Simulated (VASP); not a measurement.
Input of a VASP 6.6.1 run:

INCAR

```
PREC = Accurate ; ENCUT = 400
EDIFF = 1E-6 ; ISMEAR = 0
SIGMA = 0.05 ; LREAL = False
LASPH = True ; NELM = 120
ALGO = Normal ; ISIF = 2
LWAVE = False ; LCHARG = True
LDIPOL = True ; IDIPOL = 3
DIPOL = 0.5 0.5 0.397 ; GGA = PE
IVDW = 12 ; LELF = True
LVHAR = True ; LVACPOTAV = True
NBANDS = 32 ; GGA_COMPAT = False
NELMDL = -8
```

File KPOINTS:

```
regular mesh
0
Gamma
  9 9 1
```

Contents of POSCAR:

```
HfZrTe2Se2
1.0
    3.8100756195      0.0000000000      0.0000000000
   -1.9050378098      3.2996222768      0.0000000000
    0.0000000000      0.0000000000     24.3967318017
Zr Se Hf Te
1 2 1 2
Direct
    0.0000000000      0.0000000000      0.2497794815
    0.3333333333      0.6666666667      0.3151080276
    0.6666666667      0.3333333333      0.1844509353
    0.5000000000      0.3333333333      0.5436043249
    0.8333333333      1.0000000000      0.6196211822
    0.8333333333      1.0000000000      0.4675874675
```

Potentials or basis: VASP PAW PBE potentials, release 64 (Zr_sv, Se, Hf_pv, Te).

Command:

```bash
$ cat potpaw_PBE.64/Zr_sv/POTCAR potpaw_PBE.64/Se/POTCAR potpaw_PBE.64/Hf_pv/POTCAR potpaw_PBE.64/Te/POTCAR > POTCAR
$ mpirun -np 1 vasp_std > vasp.out
```

(1) Predict the band gap on the k mesh.

(2) Estimate the largest force.

Answers

(1) 0.11 eV (least direct gap 0.52 eV).

(2) 0.242 eV/Å.

Caveat: the cell differs from its parent crystal (layers slid over each other); semilocal functionals underestimate gaps, and a narrow one can read as zero; spin-orbit coupling is left out, which moves the levels of the heavy elements.

Time and hardware: the PBE+D3(BJ) single point behind this (6 atoms in its input) took 19 min of wall time on one MPI rank of virtual AMD Turin. The host was shared with other jobs, which can slow a run.
